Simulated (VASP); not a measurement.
A run of VASP 6.6.1:

POSCAR

```
LuTl3
1.0
    4.6354983161      0.0055107846      0.0482792653
    0.0055107846      4.4663411881      0.0187985642
    0.0482792653      0.0187985642      4.6434649939
Lu Tl
1 3
Direct
    0.0078200000      0.9957900000      0.9897800000
    0.0081800000      0.5096600000      0.5117200000
    0.4989800000      0.9968400000      0.5132400000
    0.4985100000      0.4842200000      0.9845300000
```

The input INCAR.step1:

```
ALGO = Normal
EDIFF = 1E-4
ENCUT = 520
GGA = PE
ISMEAR = -1
LASPH = True
LCHARG = False
LREAL = False
LWAVE = True
NBANDS = 40
NELM = 80
PREC = Accurate
SIGMA = 0.15
```

The input INCAR.step2:

```
ALGO = Normal
EDIFF = 1E-6
ENCUT = 520
ISIF = 2
ISMEAR = -1
ISTART = 1
LASPH = True
LCHARG = False
LMIXTAU = True
LREAL = False
LWAVE = False
METAGGA = R2SCAN
NBANDS = 40
NELM = 80
PREC = Accurate
SIGMA = 0.15
```

KPOINTS

```
k-points
0
Gamma
  4 4 4
```

Potentials or basis: VASP PAW PBE potentials, release 64 (Lu, Tl_d).

Run with:

```bash
$ cat potpaw_PBE.64/Lu/POTCAR potpaw_PBE.64/Tl_d/POTCAR > POTCAR
$ cp INCAR.step1 INCAR
$ mpirun -np 1 vasp_std > vasp.out
$ cp INCAR.step2 INCAR
$ mpirun -np 1 vasp_std > vasp.out
```

Hardware: 1 thread of Intel(R) Xeon(R) 6975P-C (Granite Rapids), on a shared host.

Problem. How long does it take, and how much memory?

Solution. Wall time 3.4 min on 1 thread of Intel(R) Xeon(R) 6975P-C (Granite Rapids), on a shared host, peak memory 0.3 GiB. Counts: k points 36.
